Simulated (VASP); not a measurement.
Write the native input for VASP 6.6.1 that does the following.

```yaml
Task: single point
Functional: PBE
Potentials_or_basis: VASP PAW PBE potentials, release 64 (Si, C)
Cutoff: 600 eV
k_mesh: 4 × 4 × 4
Occupations: gaussian, width 0.2 eV
Spin: no spin polarisation
Dipole_correction: no
Further_INCAR_settings: ALGO = Normal; EDIFF = 1e-06; NBANDS = 23
```

The structure of Si4C3 lies in POSCAR:

```
Si4C3
1.0
    4.0793736206      0.0000000000      0.0000000000
    0.0000000000      4.0793736206      0.0000000000
    0.0000000000      0.0000000000      4.0793736206
Si C
4 3
Direct
    0.5000000000      0.5000000000      0.5000000000
    0.5000000000      0.0000000000      0.0000000000
    0.0000000000      0.5000000000      0.0000000000
    0.0000000000      0.0000000000      0.5000000000
    0.5000000000      0.5000000000      0.0000000000
    0.0000000000      0.5000000000      0.5000000000
    0.5000000000      0.0000000000      0.5000000000
```

The cell was generated, and may not be a known phase.

One way to write it, as run:

INCAR

```
PREC     = Accurate       # precision mode
ENCUT    = 600            # plane-wave cutoff, eV
EDIFF    = 1E-6           # SCF threshold, eV
ISMEAR   = 0              # smearing method
SIGMA    = 0.2            # smearing width, eV
LREAL    = False          # projectors in reciprocal space
LASPH    = True           # aspherical terms in the spheres
NELM     = 120            # most SCF steps
ALGO     = Normal         # electronic algorithm
ISIF     = 2              # what is computed and relaxed
LWAVE    = False          # write WAVECAR
LCHARG   = True           # write CHGCAR
GGA      = PE             # functional
LELF     = True           # ELF
LVHAR    = True         
NBANDS   = 23             # bands
GGA_COMPAT= False
```

KPOINTS

```
Automatic mesh
0
Gamma
  4 4 4
```

Potentials or basis: VASP PAW PBE potentials, release 64 (Si, C).

Launch:

```bash
$ cat potpaw_PBE.64/Si/POTCAR potpaw_PBE.64/C/POTCAR > POTCAR
$ mpirun -np 1 vasp_std > vasp.out
```

It gave:

```
Pressure               : -0.2 GPa
Band gap on the k mesh : zero (bands 14 and 15 overlap by 5.66 eV)
```

Caveat: the k points lie up to 0.39 Å⁻¹ apart, too coarse for converged energies and pressures of a metal.

Wall time 22 s on 1 thread of Intel Xeon 8481C, on a shared host, peak memory 0.2 GiB.
